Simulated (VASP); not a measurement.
Runs of VASP 6.6.1 on Ge. The structure is that of space group P6_3mc (No. 186), or close to it. The cells are those of the table. 

| level | potentials or basis | cell | k mesh | grid for exact exchange (PRECFOCK) | share of exact exchange | screening parameter | gap on the mesh (eV) | pressure (GPa) | largest force (eV/Å) |
| --- | --- | --- | --- | --- | --- | --- | --- | --- | --- |
| LDA | VASP PAW LDA potentials, release 64 (Ge_d) | a = 3.996, b = 3.996, c = 10.845 Å, angles 90.0, 90.0, 120.0°, 4 atoms | 8 × 8 × 3 | - | - | - | 0.69 | -1.5 | 0.17 |
| LDA | VASP PAW LDA potentials, release 64 (Ge_d) | a = 3.968, b = 3.968, c = 10.769 Å, angles 90.0, 90.0, 120.0°, 4 atoms | 8 × 8 × 3 | - | - | - | 0.70 | -0.8 | 0.12 |
| PBE-based screened hybrid with 40 % exact exchange | VASP PAW PBE potentials, release 64 (Ge_d) | a = 4.050, b = 4.050, c = 10.993 Å, angles 90.0, 90.0, 120.0°, 4 atoms | 4 × 4 × 2 | Normal | 0.4 | 0.2 1/Å | 1.91 | -2.2 | 0.33 |
| LDA | VASP PAW LDA potentials, release 64 (Ge_d) | a = 4.130, b = 4.130, c = 11.209 Å, angles 90.0, 90.0, 120.0°, 4 atoms | 8 × 8 × 3 | - | - | - | 0.26 | -3.7 | 0.39 |
| LDA | VASP PAW LDA potentials, release 64 (Ge_d) | a = 4.077, b = 4.077, c = 11.066 Å, angles 90.0, 90.0, 120.0°, 4 atoms | 8 × 8 × 3 | - | - | - | 0.46 | -2.9 | 0.31 |
| LDA | VASP PAW LDA potentials, release 64 (Ge_d) | a = 4.050, b = 4.050, c = 10.993 Å, angles 90.0, 90.0, 120.0°, 4 atoms | 8 × 8 × 3 | - | - | - | 0.57 | (b) | 0.27 |
| LDA | VASP PAW LDA potentials, release 64 (Ge_d) | a = 4.023, b = 4.023, c = 10.920 Å, angles 90.0, 90.0, 120.0°, 4 atoms | 8 × 8 × 3 | - | - | - | 0.68 | -2.0 | 0.22 |
| r2SCAN | VASP PAW PBE potentials, release 64 (Ge_d) | a = 4.050, b = 4.050, c = 10.993 Å, angles 90.0, 90.0, 120.0°, 4 atoms | 8 × 8 × 3 | - | - | - | 0.72 | (a) | 0.24 |

Alike in all rows: task single point; no spin polarisation; cutoff (eV) 520; smearing fermi-dirac 0.05 eV.

**Question.** Fill in the values left out.

**Answer.** (a) -1.8; (b) -2.5.

Caveats: some runs use coarse meshes; the PAW data sets were made with another functional, which shifts forces and pressure a little (at least some runs); the cell stands under tension (at least some runs).

A k mesh can miss the band edges, and the runs leave out spin-orbit coupling on Ge.

Cost: 8 timed runs behind this (inputs of 4 atoms) took 44 s to 24 min of wall time each (median 56 s), on 1 to 4 MPI ranks of Intel Xeon 6975P-C (Granite Rapids) or virtual AMD Turin. Of these: LDA single point (6 runs), 44 to 65 s each on one MPI rank; r2SCAN single point, 3.3 min on one MPI rank. Launch command of the longest: `mpirun -np 4 vasp_std > vasp.out`. This isn't a like-for-like benchmark. The hosts were shared with other jobs, which can slow a run.
